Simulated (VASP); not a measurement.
The system is AcSe.

```xyz
2
Lattice="0.0000 3.1571 3.1571 3.1571 0.0000 3.1571 3.1571 3.1571 0.0000" Properties=species:S:1:pos:R:3 pbc="T T T"
Ac    3.1571    3.1571    3.1571
Se    0.0000    0.0000    0.0000
```

Base run:

| Item | Value |
| --- | --- |
| Program | VASP 6.6.1 |
| Functional | PBE |
| Potentials or basis | VASP PAW PBE potentials, release 64 (Ac, Se) |
| Cutoff | 500 eV |
| k mesh | 10 × 10 × 10 |
| Occupations | gaussian, width 0.05 eV |
| Spin | no spin polarisation |

Its results: band gap on the k mesh zero (an odd number of electrons rules out a gap without spin polarisation); pressure 0.0 GPa.

Task: The run is repeated on the same cell with these changes: functional from PBE to LDA; potentials or basis from VASP PAW PBE potentials, release 64 (Ac, Se) to VASP PAW LDA potentials, release 64 (Ac, Se). What comes out?

Result: Band gap on the k mesh zero (an odd number of electrons rules out a gap without spin polarisation); pressure -3.9 GPa.

Caveats: spin-orbit coupling is left out, which moves the levels of the heavy elements; an odd number of electrons without spin polarisation forces a metal; a magnetic or distorted state may lie lower; the cell stands under tension (at least some runs).

Wall time of the runs with 2 atoms in the input: LDA single point, 45 s; PBE single point, 51 s. They ran on one MPI rank of Intel Xeon 8259CL. Launch command: `mpirun -np 1 vasp_std > vasp.out`. Each time covers all that its run computed. The hosts were shared with other jobs.
